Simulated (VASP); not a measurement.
Wanted: the native input for a VASP 6.6.1 run.

* Task: single point
* Functional: PBE
* Potentials or basis: VASP PAW PBE potentials, release 64 (Ga_d, O)
* Cutoff: 600 eV
* k mesh: 4 × 4 × 4
* Occupations: gaussian, width 0.2 eV
* Spin: no spin polarisation
* Dipole correction: no
* Further INCAR settings: ALGO = Normal; EDIFF = 1e-06; NBANDS = 41

The structure of GaO3 lies in POSCAR:

```
GaO3
1.0
    0.0000000000      3.5526011924      3.5526011924
    3.5526011924      0.0000000000      3.5526011924
    3.5526011924      3.5526011924      0.0000000000
Ga O
2 6
Direct
    0.5000000000      0.5000000000      0.5000000000
    0.7500000000      0.7500000000      0.7500000000
    0.7682762902      0.2317237098      0.2317237098
    0.2317237098      0.7682762902      0.7682762902
    0.2317237098      0.7682762902      0.2317237098
    0.7682762902      0.2317237098      0.7682762902
    0.2317237098      0.2317237098      0.7682762902
    0.7682762902      0.7682762902      0.2317237098
```

The cell was generated, and may not be a known phase.

One way to write it, as run:

INCAR

```
PREC = Accurate
ENCUT = 600
EDIFF = 1E-6
ISMEAR = 0
SIGMA = 0.2
LREAL = False
LASPH = True
NELM = 120
ALGO = Normal
ISIF = 2
LWAVE = False
LCHARG = False
GGA = PE
NBANDS = 41
GGA_COMPAT = False
```

KPOINTS

```
regular mesh
0
Gamma
  4 4 4
```

Potentials or basis: VASP PAW PBE potentials, release 64 (Ga_d, O).

Run with:

```sh
$ cat potpaw_PBE.64/Ga_d/POTCAR potpaw_PBE.64/O/POTCAR > POTCAR
$ mpirun -np 1 vasp_std > vasp.out
```

Results of the run:

```yaml
Pressure: -0.5 GPa
Largest_force: 0.026 eV/Å
Band_gap_on_the_k_mesh: zero (bands 31 and 32 overlap by 0.59 eV)
```

Caveat: the k points lie up to 0.38 Å⁻¹ apart, too coarse for converged energies and pressures of a metal.

Run time: 38 s on 1 thread of Intel Xeon 8481C, on a shared host, peak memory 0.24 GiB.
